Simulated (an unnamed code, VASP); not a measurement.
Ta2N in VASP and in the unnamed code

```
Ta N
1.0
     2.98527    0.00000    0.00000
    -1.49264    2.58532    0.00000
     0.00000    0.00000    4.82152
Ta N
2 1
Direct
  0.66667 0.33333 0.74637
  0.33333 0.66667 0.25363
  0.00000 0.00000 0.00000
```

Alike in both runs: task single point; functional PBEsol; k mesh 18 × 18 × 10; occupations gaussian, width 0.15 eV; no spin polarisation.

|  | VASP | unnamed code |
| --- | --- | --- |
| version | VASP 6.6.1 | unnamed code |
| potentials or method | VASP PAW PBE potentials, release 64 (Ta_pv, N) | scalar-relativistic, plane waves, PAW |
| plane-wave cutoff (eV) | 520 | 520 |
| valence electrons in the cell | 27 | 31 |

|  | VASP | unnamed code | unnamed code less VASP |
| --- | --- | --- | --- |
| gap on the k mesh at the Fermi level (eV) | none | none | - |
| pressure (GPa) | 22.4 | 21.5 | -0.86 |
| traceless stress, the component that is largest in VASP (GPa) | -4.89 | -4.81 | +0.081 |
| rms of the force components (eV/Å) | 0.383 | 0.352 | -0.0314 |

VASP's potentials were made for PBE, not for PBEsol, and the unnamed code warns of the same on its side. Atom by atom the forces differ by 0.031 eV/Å (rms over components). A gap of «none» marks a metal or a gap that the smearing closes. The functional is the same, so the differences come from potentials, cutoffs and numerics. VASP's potentials hold 27 valence electrons a cell and the unnamed code's 31, so a difference there can come from the potentials and not from the codes.

Neither program's run includes spin-orbit coupling.

Run times:

- unnamed code: 4.2 s of wall time on 2 threads of an Intel Xeon 6975P-C (Granite Rapids), started by `dft run input.yaml --threads 2 --pin off --max-ram 4096MiB --backend cpu --events-out ev --progress --plain --runs-dir out`.

Each run was timed once on a host shared with other jobs, which can slow it. A time includes anything else that the run computed. The unnamed code was a development build.
